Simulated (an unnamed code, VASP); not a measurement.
**AlGaN2 in VASP and in the unnamed code**

POSCAR

```
AlGaN2
1.0
    3.0923030491      0.0000000000      0.0000000000
    0.0000000000      3.0923030491      0.0000000000
    0.0000000000      0.0000000000      4.3550788925
Al Ga N
1 1 2
Direct
    0.5000000000      0.5000000000      0.5000000000
    0.0000000000      0.0000000000      0.0000000000
    0.5000000000      0.0000000000      0.7390100959
    0.0000000000      0.5000000000      0.2609899041
```

The input INCAR.step1:

```
SYSTEM = AlGaN2
  PREC = Accurate
  ENCUT = 520
  ISMEAR = 0
  SIGMA = 0.02
  LREAL = .FALSE.
  LASPH = .TRUE.
  NELM = 100
  NBANDS = 21
  GGA = PE
  ALGO = Normal
  EDIFF = 1E-4
  LWAVE = .TRUE.
  LCHARG = .FALSE.
```

File INCAR.step2:

```
SYSTEM = AlGaN2
  PREC = Accurate
  ENCUT = 520
  EDIFF = 1E-6
  ISMEAR = 0
  SIGMA = 0.02
  LREAL = .FALSE.
  LASPH = .TRUE.
  NELM = 100
  ALGO = Normal
  ISIF = 2
  LWAVE = .FALSE.
  LCHARG = .FALSE.
  METAGGA = R2SCAN
  LMIXTAU = .TRUE.
  NBANDS = 21
  ISTART = 1
```

KPOINTS

```
regular mesh
0
G
  8 8 6
  0 0 0
```

Input for the unnamed code:

```yaml
crystal:
  lattice:
    - [3.0923030491, 0.0, 0.0]
    - [0.0, 3.0923030491, 0.0]
    - [0.0, 0.0, 4.3550788925]
  atoms:
    - { symbol: Al, position: [0.5, 0.5, 0.5] }
    - { symbol: Ga, position: [0.0, 0.0, 0.0] }
    - { symbol: "N", position: [0.5, 0.0, 0.7390100959] }
    - { symbol: "N", position: [0.0, 0.5, 0.2609899041] }
basis:
  ecutwfc: 500
kpoints:
  mp_grid: { grid: [8, 8, 6] }
  band_path: { path: [VBM, CBM], npoints: 2 }
hamiltonian:
  xc: r2scan
scf:
  occupations: { method: gaussian, width: 0.02 }
output:
  forces: true
  stress: true
  eigenvalues: true
checkpoint:
  read: start.run
  write: ck
  compress: false
  write_wavefunctions: false
  write_every: 100000
```

Alike in both runs: task single point; functional r2SCAN; k mesh 8 × 8 × 6; occupations gaussian, width 0.02 eV; no spin polarisation.

|  | VASP | unnamed code |
| --- | --- | --- |
| version | VASP 6.6.1 | unnamed code |
| potentials or method | VASP PAW PBE potentials, release 64 (Al, Ga_d, N) | scalar-relativistic, plane waves, PAW |
| plane-wave cutoff (eV) | 520 | 500 |
| valence electrons in the cell | 26 | 26 |

|  | VASP | unnamed code | unnamed code less VASP |
| --- | --- | --- | --- |
| gap on the k mesh at the Fermi level (eV) | 3.73 | 3.72 | -0.008 |
| least direct gap on the mesh (eV) | 3.73 | 3.72 | -0.008 |
| pressure (GPa) | 10.6 | 10.1 | -0.50 |
| rms of the force components (eV/Å) | 0.040 | 0.002 | -0.0389 |

VASP's potentials were made for PBE, not for r2SCAN. Atom by atom the forces differ by 0.039 eV/Å (rms over components). With one functional, cell and mesh, what is left measures potentials, basis and numerics.

Time and hardware:

|  | VASP | unnamed code |
| --- | --- | --- |
| wall time | not given | 8.8 s |
| run on | 1 core | 1 thread |
| processor | Intel Xeon 6975P-C (Granite Rapids) | Intel Xeon 6975P-C (Granite Rapids) |
| launch command | `mpirun -np 1 vasp_std > vasp.out` | `dft run input.yaml --threads 1 --pin off --max-ram 2560MiB --backend cpu --events-out ev --progress --plain --runs-dir out` |

Each time is that of a single run on a shared host, so it is rough. A run may also have computed things that aren't shown. The unnamed code was a development build.
